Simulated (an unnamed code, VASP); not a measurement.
**MgSe in VASP and in the unnamed code**

File INCAR:

```
ALGO = Normal
EDIFF = 1E-6
ENCUT = 600
GGA = PE
GGA_COMPAT = False
ISIF = 2
ISMEAR = 0
IVDW = 13
LASPH = True
LCHARG = False
LREAL = False
LWAVE = False
NBANDS = 11
NELM = 120
PREC = Accurate
SIGMA = 0.01
```

Contents of KPOINTS:

```
k-points
0
Gamma
  4 4 4
```

POSCAR

```
MgSe
1.0
    0.0000000000      2.9689276942      2.9689276942
    2.9689276942      0.0000000000      2.9689276942
    2.9689276942      2.9689276942      0.0000000000
Mg Se
1 1
Direct
    0.0000000000      0.0000000000      0.0000000000
    0.2500000000      0.2500000000      0.2500000000
```

Input for the unnamed code:

```yaml
crystal:
  lattice:
    - [0.0, 2.9689276942, 2.9689276942]
    - [2.9689276942, 0.0, 2.9689276942]
    - [2.9689276942, 2.9689276942, 0.0]
  atoms:
    - { symbol: Mg, position: [0.0, 0.0, 0.0] }
    - { symbol: Se, position: [0.25, 0.25, 0.25] }
basis:
  ecutwfc: 420
kpoints:
  mp_grid: { grid: [4, 4, 4] }
hamiltonian:
  xc: pbe
  dispersion: d4
scf:
  occupations: { method: fixed }
output:
  forces: true
  stress: true
  eigenvalues: true
```

Alike in both runs: task single point; functional PBE; dispersion D4; k mesh 4 × 4 × 4; no spin polarisation.

```csv
,VASP,unnamed code
version,VASP 6.6.1,unnamed code
potentials or method,"VASP PAW PBE potentials, release 64 (Mg, Se), cutoff 600 eV","scalar-relativistic, plane waves, PAW"
occupations,"gaussian, width 0.01 eV",fixed
valence electrons in the cell,8,26
```

VASP gave:

```
gap on the k mesh at the Fermi level (eV) : 2.65
least direct gap on the mesh (eV)         : 2.65
pressure (GPa)                            : -0.2
```

Q: Which values does the unnamed code return?

A: gap on the k mesh at the Fermi level (eV): 2.66; least direct gap on the mesh (eV): 2.66; pressure (GPa): -0.1.

VASP's potentials hold 8 valence electrons a cell and the unnamed code's 26, so a difference there can come from the potentials and not from the codes.

The k mesh is coarse, so the values compare programs but aren't converged.

Time and hardware:

|  | VASP | unnamed code |
| --- | --- | --- |
| wall time | not given | 3.2 s |
| run on | 1 core | 1 thread |
| processor | Intel Xeon 8259CL | not recorded |
| launch command | `mpirun -np 1 vasp_std > vasp.out` | `dft run input.yaml --threads 1 --pin off --max-ram 1331MiB --backend cpu --events-out ev --progress --plain --runs-dir out` |

Each time is that of a single run on a host shared with other jobs, which can slow it. A run may also have computed things that aren't shown. The unnamed code was a development build.
